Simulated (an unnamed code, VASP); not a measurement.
## Two plane-wave programs on BaO

The input INCAR:

```
PREC = Accurate ; ENCUT = 1340
EDIFF = 1E-6 ; ISMEAR = 0
SIGMA = 0.01 ; LREAL = False
LASPH = True ; NELM = 120
ALGO = Normal ; ISIF = 2
LWAVE = False ; LCHARG = True
GGA = CA ; LELF = True
LVHAR = True ; NBANDS = 15
GGA_COMPAT = False
```

File KPOINTS:

```
regular mesh
0
Gamma
  8 8 8
```

Contents of POSCAR:

```
BaO
1.0
    0.0000000000      2.7170796843      2.7170796843
    2.7170796843      0.0000000000      2.7170796843
    2.7170796843      2.7170796843      0.0000000000
Ba O
1 1
Direct
    0.0000000000      0.0000000000      0.0000000000
    0.5000000000      0.5000000000      0.5000000000
```

Input for the unnamed code:

```yaml
crystal:
  lattice:
    - [0.0, 2.7170796843, 2.7170796843]
    - [2.7170796843, 0.0, 2.7170796843]
    - [2.7170796843, 2.7170796843, 0.0]
  atoms:
    - { symbol: Ba, position: [0.0, 0.0, 0.0] }
    - { symbol: O, position: [0.5, 0.5, 0.5] }
basis:
  ecutwfc: 420
kpoints:
  mp_grid: { grid: [8, 8, 8] }
  band_path:
    path:
      - [0.0, 0.0, 0.0]
      - [0.0, 0.0, 0.0]
      - [0.5, 0.5, 0.0]
      - [0.5, 0.5, 0.5]
      - [0.5, 0.5, 0.5]
      - [0.00518924, 0.00518924, 0.0]
      - [-0.00518924, -0.00518924, 0.0]
      - [0.0059920182, 0.0059920182, 0.0059920182]
      - [-0.0059920182, -0.0059920182, -0.0059920182]
      - [0.00518924, 0.00518924, 0.0]
      - [-0.00518924, -0.00518924, 0.0]
      - [0.50518924, 0.50518924, 0.0]
      - [0.49481076, 0.49481076, 0.0]
      - [0.5, 0.50518924, 0.00518924]
      - [0.5, 0.49481076, -0.00518924]
      - [0.5059920182, 0.5059920182, 0.5059920182]
      - [0.4940079818, 0.4940079818, 0.4940079818]
      - [0.4963306532, 0.5036693468, 0.5]
      - [0.5036693468, 0.4963306532, 0.5]
      - [0.5059920182, 0.5059920182, 0.5059920182]
      - [0.4940079818, 0.4940079818, 0.4940079818]
      - [0.4963306532, 0.5036693468, 0.5]
      - [0.5036693468, 0.4963306532, 0.5]
    npoints: 1
hamiltonian:
  xc: lda
  pseudopotentials: { kind: paw, paw: { folder: soft_1 } }
scf:
  occupations: { method: fixed }
  n_extra_bands: 5
output:
  forces: true
  stress: true
  eigenvalues: true
```

Alike in both runs: task single point; functional LDA; k mesh 8 × 8 × 8; no spin polarisation.

|  | VASP | unnamed code |
| --- | --- | --- |
| version | VASP 6.6.1 | unnamed code |
| potentials or method | VASP PAW LDA potentials, release 64 (Ba_sv, O_h) | scalar-relativistic, plane waves, PAW |
| plane-wave cutoff (eV) | 1340 | 420 |
| occupations | gaussian, width 0.01 eV | fixed |
| valence electrons in the cell | 16 | 16 |

|  | VASP | unnamed code | unnamed code less VASP |
| --- | --- | --- | --- |
| gap on the k mesh at the Fermi level (eV) | 1.60 | 1.69 | +0.087 |
| least direct gap on the mesh (eV) | 1.60 | 1.69 | +0.087 |
| pressure (GPa) | 2.2 | 0.0 | -2.19 |

The unnamed code warns that its potentials were made for another functional, while VASP's fit it. LDA's correlation is that of Perdew and Zunger in VASP and of Perdew and Wang (1992) in the unnamed code.

Neither program's run includes spin-orbit coupling.

Time and hardware:

|  | unnamed code | VASP |
| --- | --- | --- |
| wall time | 0.76 s | not given |
| run on | 4 threads | 1 core |
| processor | Intel Xeon Platinum 8259CL (Skylake/Cascade Lake) | Intel Xeon Platinum 8259CL (Skylake/Cascade Lake) |
| launch command | `dft run input.yaml --threads 4 --pin off --max-ram 10240MiB --backend cpu --events-out ev --progress --plain --runs-dir out` | `mpirun -np 1 vasp_std > vasp.out` |

Each time is that of a single run on a shared host, so it is rough. A time includes anything else that the run computed. The unnamed code was a development build.
